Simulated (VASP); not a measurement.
# FeSnRu2S4 in VASP: settings compared

Aim: see how the results for FeSnRu2S4 move with the level of theory and the settings. Levels: PBE, RPBE. Tasks: single point, relaxation of cell and atoms.

All numbers are computed with VASP 6.6.1; they aren't measurements. Logs are shortened: lines on timing, memory, paths and dates and some standing lists are left out, and cuts for length are marked.

## 1. The cell of the first run

Symmetry: I-42m, No. 121, tetragonal system. Conventional cell: a = 5.699 Å, b = 5.699 Å, c = 9.435 Å, α = 90.00°, β = 90.00°, γ = 90.00°. Fe (site symmetry -42m) has 4 S at 2.12 Å within 2.8 Å. Sn (site symmetry -42m) has 8 S at 2.77 to 3.72 Å and 8 Ru at 3.70 Å within 3.8 Å. Within 3.0 Å of Ru (site symmetry -4) lie 4 S at 2.28 Å. S (site symmetry m) has 1 Fe at 2.12 Å and 2 Ru at 2.28 Å and 1 Sn at 2.77 Å within 2.8 Å.

## 2. Single point, PBE

INCAR

```
SYSTEM = FeSnRu2S4
PREC = Accurate ; ENCUT = 600
EDIFF = 1E-6 ; ISMEAR = -1
SIGMA = 0.1 ; LREAL = .False.
LASPH = .True. ; NELM = 120
ALGO = Normal ; ISIF = 2
LWAVE = .False. ; LCHARG = .False.
GGA = PE ; NBANDS = 47
GGA_COMPAT = .False.
```

KPOINTS

```
regular mesh
0
Gamma
  4 4 4
  0 0 0
```

POSCAR

```
FeSnRu2S4
1.0
    0.0000000000      5.6985149393      0.0000002672
    5.6985149393      0.0000000000      0.0000002672
    2.8492576909      2.8492576909     -4.7176513610
Fe Sn Ru S
1 1 2 4
Direct
    0.0000000000      0.0000000000      0.0000000000
    0.5000000000      0.5000000000      0.0000000000
    0.2500000000      0.7500000000      0.5000000000
    0.7500000000      0.2500000000      0.5000000000
    0.3461377151      0.3461377151      0.7092330442
    0.6538622849      0.0553707593      0.2907669558
    0.9446292407      0.9446292407      0.7092330442
    0.0553707593      0.6538622849      0.2907669558
```

Potentials or basis: VASP PAW PBE potentials, release 64 (Fe, Sn_d, Ru_pv, S).

Run with:

```console
$ cat potpaw_PBE.64/Fe/POTCAR potpaw_PBE.64/Sn_d/POTCAR potpaw_PBE.64/Ru_pv/POTCAR potpaw_PBE.64/S/POTCAR > POTCAR
$ mpirun -np 1 vasp_std > vasp.out
```

OUTCAR:

```text
SYSTEM = FeSnRu2S4
   PREC = Accurate
   ENCUT = 600
   EDIFF = 1E-6
   ISMEAR = -1
   LREAL = .False.
   LASPH = .True.
   NELM = 120
   ISIF = 2
   GGA = PE

 ion  position               nearest neighbor table
   1  0.000  0.000  0.000-   5 2.12   6 2.12   8 2.12   7 2.12
   2  0.500  0.500  0.000-   7 2.77   6 2.77   8 2.77   5 2.77
   3  0.250  0.750  0.500-   6 2.28   5 2.28   7 2.28   8 2.28
   4  0.750  0.250  0.500-   8 2.28   5 2.28   7 2.28   6 2.28
   5  0.346  0.346  0.709-   1 2.12   3 2.28   4 2.28   2 2.77
   6  0.654  0.055  0.291-   1 2.12   3 2.28   4 2.28   2 2.77
   7  0.945  0.945  0.709-   1 2.12   3 2.28   4 2.28   2 2.77
   8  0.055  0.654  0.291-   1 2.12   4 2.28   3 2.28   2 2.77

  LATTYP: Found a body centered tetragonal cell.
 ALAT       =     5.6985149393
 C/A-ratio  =     1.6557477443

  Lattice vectors:

 A1 = (  -2.8492576909,   2.8492572484,   4.7176516282)
 A2 = (   2.8492572484,  -2.8492576909,   4.7176516282)
 A3 = (   2.8492576909,   2.8492576909,  -4.7176513610)

Analysis of symmetry for initial positions (statically):
=====================================================================
 Subroutine PRICEL returns:
 Original cell was already a primitive cell.

 Routine SETGRP: Setting up the symmetry group for a
 body centered tetragonal supercell.

 Subroutine GETGRP returns: Found  8 space group operations
 (whereof  8 operations were pure point group operations)
 out of a pool of 16 trial point group operations.

The static configuration has the point symmetry D_2d.

Analysis of symmetry for dynamics (positions and initial velocities):
=====================================================================
 Subroutine PRICEL returns:
 Original cell was already a primitive cell.

 Routine SETGRP: Setting up the symmetry group for a
 body centered tetragonal supercell.

 Subroutine GETGRP returns: Found  8 space group operations
 (whereof  8 operations were pure point group operations)
 out of a pool of 16 trial point group operations.

The dynamic configuration has the point symmetry D_2d.

 Subroutine INISYM returns: Found  8 space group operations
 (whereof  8 operations are pure point group operations),
 and found     1 'primitive' translations

----------------------------------------------------------------------------------------

                                     Primitive cell

  volume of cell :     153.1966

  direct lattice vectors                    reciprocal lattice vectors
     0.000000000  5.698514939  0.000000267    -0.000000005  0.175484312  0.105984943
     5.698514939  0.000000000  0.000000267     0.175484312 -0.000000005  0.105984943
     2.849257691  2.849257691 -4.717651361     0.000000010  0.000000010 -0.211969870

  length of vectors
     5.698514939  5.698514939  6.204254439     0.205006224  0.205006224  0.211969870

  position of ions in fractional coordinates (direct lattice)
     0.000000000  0.000000000  0.000000000
     0.500000000  0.500000000  0.000000000
     0.250000000  0.750000000  0.500000000
     0.750000000  0.250000000  0.500000000
     0.346137715  0.346137715  0.709233044
     0.653862285  0.055370759  0.290766956
     0.944629241  0.944629241  0.709233044
     0.055370759  0.653862285  0.290766956

  ion indices of the primitive-cell ions
   primitive index   ion index
                 1           1
                 2           2
                 3           3
                 4           4
                 5           5
                 6           6
                 7           7
                 8           8

----------------------------------------------------------------------------------------

 KPOINTS: regular mesh

Automatic generation of k-mesh.
 Grid dimensions read from file:
 generate k-points for:    4    4    4

 Generating k-lattice:

  Cartesian coordinates                     Fractional coordinates (reciprocal lattice)
    -0.000000001  0.043871078  0.026496236     0.250000000  0.000000000  0.000000000
     0.043871078 -0.000000001  0.026496236     0.000000000  0.250000000  0.000000000
     0.000000002  0.000000002 -0.052992467     0.000000000  0.000000000  0.250000000

  Length of vectors
     0.051251556  0.051251556  0.052992467

  Shift w.r.t. Gamma in fractional coordinates (k-lattice)
     0.000000000  0.000000000  0.000000000

 Subroutine IBZKPT returns following result:
 ===========================================

 Found     13 irreducible k-points:

 Following reciprocal coordinates:
            Coordinates               Weight
  0.000000  0.000000  0.000000      1.000000
  0.250000  0.000000 -0.000000      8.000000
  0.500000  0.000000 -0.000000      4.000000
  0.250000  0.250000 -0.000000      8.000000
  0.500000  0.250000  0.000000     16.000000
 -0.250000  0.250000  0.000000      4.000000
  0.500000  0.500000 -0.000000      2.000000
  0.000000  0.000000  0.250000      2.000000
  0.500000  0.000000  0.250000      4.000000
 -0.250000  0.000000  0.250000      8.000000
  0.500000  0.500000  0.250000      2.000000
 -0.250000 -0.250000  0.250000      4.000000
  0.000000  0.000000  0.500000      1.000000
   k-points           NKPTS =     13   k-points in BZ     NKDIM =     13   number of bands    NBANDS=     47
   number of dos      NEDOS =    301   number of ions     NIONS =      8
   total plane-waves  NPLWV = 115200
   dimension x,y,z NGX =    48 NGY =   48 NGZ =   50
   dimension x,y,z NGXF=    96 NGYF=   96 NGZF=  100
   ions per type =               1   1   2   4
   NGX,Y,Z   is equivalent  to a cutoff of  14.00, 14.00, 13.40 a.u.
   NGXF,Y,Z  is equivalent  to a cutoff of  28.01, 28.01, 26.80 a.u.
 SYSTEM =  FeSnRu2S4
   PREC   = accura    normal or accurate (medium, high low for compatibility)
   ISTART =      0    job   : 0-new  1-cont  2-samecut
   ICHARG =      2    charge: 1-file 2-atom 10-const
   ISPIN  =      1    spin polarized calculation?
   LNONCOLLINEAR =      F non collinear calculations
   LSORBIT =      F    spin-orbit coupling
   LASPH  =      T    aspherical Exc in radial PAW
   ENCUT  =  600.0 eV  44.10 Ry    6.64 a.u.  11.38 11.38 12.39*2*pi/ulx,y,z
   NELM   =    120;   NELMIN=  2; NELMDL= -5     # of ELM steps
   EDIFF  = 0.1E-05   stopping-criterion for ELM
   LREAL  =      F    real-space projection
[... 7 lines left out ...]
   TEBEG  =    0.0;   TEEND  =   0.0 temperature during run
   PSTRESS=    0.0 pullay stress
   NELECT =      74.0000    total number of electrons
   NUPDOWN=      -1.0000    fix difference up-down
   EMIN   =  10.00;   EMAX   =-10.00  energy-range for DOS
   EFERMI =   0.00;   METHOD = LEGACY
   ISMEAR =    -1;   SIGMA  =   0.10  broadening in eV -4-tet -1-fermi 0-gaus
   EFERMI_NEDOS =   21; number of points for ismear=-14 and -15
   IALGO  =     38    algorithm
   IMIX   =      4    mixing-type and parameters
     AMIX     =   0.40;   BMIX     =  1.00
     AMIX_MAG =   1.60;   BMIX_MAG =  1.00
  volume/ion in A,a.u.               =      19.15       129.23
  Fermi-wavevector in a.u.,A,eV,Ry     =   1.284505  2.427362 22.448960  1.649952
  Thomas-Fermi vector in A             =   2.416694
   LORBIT       =      0    0 simple, 1 ext, 2 COOP (PROOUT), +10 PAW based schemes
   GGA     = PE    functional components
   LHFCALC =     F    Hartree Fock is set to
   AEXX    =    0.0000 exact exchange contribution
   IVDW    =     0    specifies the selected vdW correction
   LEPSILON=     F    determine dielectric tensor
   LRPA    =     F    only Hartree local field effects (RPA)
 non-spin polarized calculation
  energy-cutoff  :      600.00
  volume of cell :      153.20
 maximum number of plane-waves:      5175
 NGX is ok and might be reduce to    48
   NGX = 23   NGY = 23   NGZ = 25

 number of electron      74.0000004 magnetization

 Free energy of the ion-electron system (eV)
  ---------------------------------------------------
  ext. energy  EPLUGINS =         0.00000000
  ---------------------------------------------------
  free energy    TOTEN  =       -47.94375774 eV

  energy without entropy =      -47.72718088  energy(sigma->0) =      -47.83546931

 E-fermi :   6.8612     XC(G=0): -10.5505

 val. band max:        6.8223100352   @ k =   0.2500   0.2500  -0.0000
 cond. band min:       6.8688824790   @ k =   0.5000   0.0000   0.2500
 fundamental gap:      0.0465724438
 Fermi energy:         6.8611702839

 k-point     1 :       0.0000    0.0000    0.0000
  band No.  band energies     occupation
      1     -35.7914      2.00000
      2     -35.7914      2.00000
      3     -35.7813      2.00000
      4     -35.7813      2.00000
      5     -35.5064      2.00000
      6     -35.5045      2.00000
[... 39 lines left out ...]
     46      10.1953      0.00000
     47      10.8456      0.00000

 k-point     2 :       0.2500    0.0000   -0.0000
  band No.  band energies     occupation
      1     -35.7899      2.00000
      2     -35.7899      2.00000
      3     -35.7828      2.00000
      4     -35.7827      2.00000
      5     -35.5060      2.00000
      6     -35.5048      2.00000
[... 39 lines left out ...]
     46      10.2552      0.00000
     47      11.6157      0.00000

 k-point     3 :       0.5000    0.0000   -0.0000
  band No.  band energies     occupation
      1     -35.7864      2.00000
      2     -35.7864      2.00000
      3     -35.7863      2.00000
      4     -35.7863      2.00000
      5     -35.5054      2.00000
      6     -35.5054      2.00000
[... 39 lines left out ...]
     46      10.3649      0.00000
     47      12.5391      0.00000

 k-point     4 :       0.2500    0.2500   -0.0000
  band No.  band energies     occupation
      1     -35.7917      2.00000
      2     -35.7866      2.00000
      3     -35.7860      2.00000
      4     -35.7809      2.00000
      5     -35.5060      2.00000
      6     -35.5049      2.00000
[... 39 lines left out ...]
     46      10.3180      0.00000
     47      11.6727      0.00000

 k-point     5 :       0.5000    0.2500    0.0000
  band No.  band energies     occupation
      1     -35.7904      2.00000
      2     -35.7904      2.00000
      3     -35.7823      2.00000
      4     -35.7823      2.00000
      5     -35.5056      2.00000
      6     -35.5053      2.00000
[... 39 lines left out ...]
     46      10.3841      0.00000
     47      11.9654      0.00000

 k-point     6 :      -0.2500    0.2500    0.0000
  band No.  band energies     occupation
      1     -35.7917      2.00000
      2     -35.7867      2.00000
      3     -35.7860      2.00000
      4     -35.7810      2.00000
      5     -35.5057      2.00000
      6     -35.5051      2.00000
[... 39 lines left out ...]
     46      10.4907      0.00000
     47      11.7972      0.00000

 k-point     7 :       0.5000    0.5000   -0.0000
  band No.  band energies     occupation
      1     -35.7921      2.00000
      2     -35.7920      2.00000
      3     -35.7807      2.00000
      4     -35.7806      2.00000
      5     -35.5056      2.00000
      6     -35.5052      2.00000
[... 39 lines left out ...]
     46      10.5587      0.00000
     47      11.7419      0.00000

 k-point     8 :       0.0000    0.0000    0.2500
  band No.  band energies     occupation
      1     -35.7914      2.00000
      2     -35.7914      2.00000
      3     -35.7812      2.00000
      4     -35.7812      2.00000
      5     -35.5065      2.00000
      6     -35.5043      2.00000
[... 39 lines left out ...]
     46      10.0472      0.00000
     47      11.5622      0.00000

 k-point     9 :       0.5000    0.0000    0.2500
  band No.  band energies     occupation
      1     -35.7864      2.00000
      2     -35.7864      2.00000
      3     -35.7864      2.00000
      4     -35.7863      2.00000
      5     -35.5056      2.00000
      6     -35.5052      2.00000
[... 39 lines left out ...]
     46      10.5652      0.00000
     47      12.1886      0.00000

 k-point    10 :      -0.2500    0.0000    0.2500
  band No.  band energies     occupation
      1     -35.7900      2.00000
      2     -35.7900      2.00000
      3     -35.7827      2.00000
      4     -35.7827      2.00000
      5     -35.5064      2.00000
      6     -35.5045      2.00000
[... 39 lines left out ...]
     46      10.1523      0.00000
     47      12.0437      0.00000

 k-point    11 :       0.5000    0.5000    0.2500
  band No.  band energies     occupation
      1     -35.7920      2.00000
      2     -35.7920      2.00000
      3     -35.7807      2.00000
      4     -35.7807      2.00000
      5     -35.5054      2.00000
      6     -35.5054      2.00000
[... 39 lines left out ...]
     46      10.3781      0.00000
     47      12.2476      0.00000

 k-point    12 :      -0.2500   -0.2500    0.2500
  band No.  band energies     occupation
      1     -35.7918      2.00000
      2     -35.7866      2.00000
      3     -35.7861      2.00000
      4     -35.7809      2.00000
      5     -35.5062      2.00000
      6     -35.5046      2.00000
[... 39 lines left out ...]
     46      10.2241      0.00000
     47      11.6953      0.00000

 k-point    13 :       0.0000    0.0000    0.5000
  band No.  band energies     occupation
      1     -35.7914      2.00000
      2     -35.7914      2.00000
      3     -35.7812      2.00000
      4     -35.7812      2.00000
      5     -35.5067      2.00000
      6     -35.5040      2.00000
[... 39 lines left out ...]
     46       9.8725      0.00000
     47      11.5867      0.00000

------------------------ aborting loop because EDIFF is reached ----------------------------------------

  FORCE on cell =-STRESS in cart. coord.  units (eV):
  Direction    XX          YY          ZZ          XY          YZ          ZX
  --------------------------------------------------------------------------------------
  -------------------------------------------------------------------------------------
  Total        0.0004329      0.0004329      0.0892033      0.0000000     -0.0000000     -0.0000000
  in kB        0.0045278      0.0045278      0.9329149      0.0000000     -0.0000000     -0.0000000
  external PRESSURE =       0.3139902 kB  Pullay stress =       0.0000000 kB

 VOLUME and BASIS-vectors are now :
 -----------------------------------------------------------------------------
  energy-cutoff  :      600.00
  volume of cell :      153.20
      direct lattice vectors                 reciprocal lattice vectors
     0.000000000  5.698514939  0.000000267    -0.000000005  0.175484312  0.105984943
     5.698514939  0.000000000  0.000000267     0.175484312 -0.000000005  0.105984943
     2.849257691  2.849257691 -4.717651361     0.000000010  0.000000010 -0.211969870

 POSITION                                       TOTAL-FORCE (eV/Angst)
 -----------------------------------------------------------------------------------
      0.00000      0.00000      0.00000         0.000000     -0.000000      0.000000
      2.84926      2.84926      0.00000         0.000000     -0.000000      0.000000
      5.69852      2.84926     -2.35883         0.000000     -0.000000      0.000000
      2.84926      5.69852     -2.35883        -0.000000     -0.000000      0.000000
      3.99326      3.99326     -3.34591         0.027930      0.027930      0.045482
      1.14400      4.55451     -1.37174         0.027930     -0.027930     -0.045482
      7.40377      7.40377     -3.34591        -0.027930     -0.027930      0.045482
      4.55451      1.14400     -1.37174        -0.027930      0.027930     -0.045482
 -----------------------------------------------------------------------------------
    total drift:                                0.000006      0.000006      0.000001

  FREE ENERGIE OF THE ION-ELECTRON SYSTEM (eV)
  ---------------------------------------------------
  free  energy   TOTEN  =       -47.9437577425 eV

  energy  without entropy=      -47.7271808766  energy(sigma->0) =      -47.83546931
```

Wall time 6.8 min (1 thread of Intel Xeon Platinum 8259CL at 2.50GHz (Skylake/Cascade Lake), shared host); peak memory 0.4 GiB.

Results:

```
Free energy            : -47.9438 eV
Pressure               : 0.0 GPa
Largest force          : 0.060 eV/Å
Band gap on the k mesh : zero (bands 37 and 38 overlap by 0.87 eV)
```

Forces in eV/Å, atoms in the order of the input:
```
Fe   0.000  0.000  0.000
Sn   0.000  0.000  0.000
Ru   0.000  0.000  0.000
Ru   0.000  0.000  0.000
S    0.028  0.028  0.045
S    0.028 -0.028 -0.045
S   -0.028 -0.028  0.045
S   -0.028  0.028 -0.045
```

Levels at points of the mesh, in eV from the Fermi level:
| k point | band 35 | band 36 | band 37 | band 38 | band 39 | band 40 |
| --- | --- | --- | --- | --- | --- | --- |
| (0.00, 0.00, 0.00) | -0.87 | -0.41 | -0.41 | -0.14 | 0.29 | 0.53 |
| (0.50, 0.00, 0.00) | -0.66 | -0.61 | -0.12 | -0.08 | 0.41 | 0.68 |
| (0.50, 0.50, 0.00) | -0.74 | -0.18 | 0.46 | 0.54 | 0.74 | 0.80 |
| (0.00, 0.00, 0.50) | -0.76 | 0.27 | 0.27 | 0.59 | 0.73 | 0.92 |

Caveat: spin-orbit coupling is left out, which moves the levels of the heavy elements; the run has no spin polarisation. Spin polarisation is off, so any magnetic state and its effect on volume and gap are missing.

## 3. Single point, PBE

INCAR

```
SYSTEM = FeSnRu2S4
PREC = Accurate
ENCUT = 600
EDIFF = 1E-6
ISMEAR = -1
SIGMA = 0.1
LREAL = .False.
LASPH = .True.
NELM = 120
ALGO = Normal
ISIF = 2
LWAVE = .False.
LCHARG = .False.
GGA = PE
NBANDS = 47
GGA_COMPAT = .False.
```

KPOINTS

```
Automatic mesh
0
Gamma
  4 4 4
  0 0 0
```

POSCAR

```
FeSnRu2S4
1.0
    0.0000000000      5.6985997985      0.0000002672
    5.6985997985      0.0000000000      0.0000002672
    2.8493001205      2.8493001205     -4.7175691249
Fe Sn Ru S
1 1 2 4
Direct
    0.0000000000      0.0000000000      0.0000000000
    0.5000000000      0.5000000000      0.0000000000
    0.2500000000      0.7500000000      0.5000000000
    0.7500000000      0.2500000000      0.5000000000
    0.3461369873      0.3461369873      0.7092338314
    0.6538630127      0.0553708187      0.2907661686
    0.9446291813      0.9446291813      0.7092338314
    0.0553708187      0.6538630127      0.2907661686
```

Potentials or basis: VASP PAW PBE potentials, release 64 (Fe, Sn_d, Ru_pv, S).

Run with:

```console
$ cat potpaw_PBE.64/Fe/POTCAR potpaw_PBE.64/Sn_d/POTCAR potpaw_PBE.64/Ru_pv/POTCAR potpaw_PBE.64/S/POTCAR > POTCAR
$ mpirun -np 1 vasp_std > vasp.out
```

Run time: 5.5 min. Hardware: 1 thread of Intel Xeon Platinum 8259CL at 2.50GHz (Skylake/Cascade Lake), shared host; peak memory 0.4 GiB.

It converged, with:

- Free energy: -47.9438 eV
- Pressure: 0.0 GPa
- Largest force: 0.060 eV/Å
- Band gap on the k mesh: zero (bands 37 and 38 overlap by 0.87 eV)

Forces in eV/Å, atoms in the order of the input:
```
Fe   0.000  0.000  0.000
Sn   0.000  0.000  0.000
Ru   0.000  0.000  0.000
Ru   0.000  0.000  0.000
S    0.028  0.028  0.046
S    0.028 -0.028 -0.046
S   -0.028 -0.028  0.046
S   -0.028  0.028 -0.046
```

Stress tensor (GPa, compression positive):
```
0.00 0.00 0.00
0.00 0.00 0.00
0.00 0.00 0.09
```

Levels at points of the mesh, in eV from the Fermi level:
```csv
k point,band 34,band 35,band 36,band 37,band 38,band 39,band 40,band 41
"(0.00, 0.00, 0.00)",-1.38,-0.87,-0.41,-0.41,-0.14,0.29,0.53,1.95
"(0.50, 0.00, 0.00)",-0.80,-0.66,-0.61,-0.12,-0.08,0.41,0.68,0.99
"(0.50, 0.50, 0.00)",-0.91,-0.74,-0.18,0.46,0.54,0.74,0.80,1.02
"(0.00, 0.00, 0.50)",-1.37,-0.76,0.27,0.27,0.59,0.73,0.92,1.31
```

Caveat: spin-orbit coupling is left out, which moves the levels of the heavy elements; the run has no spin polarisation.

[end of part 1 of 2]

The gap in the log of VASP goes by the Fermi energy; the results here count the filled bands.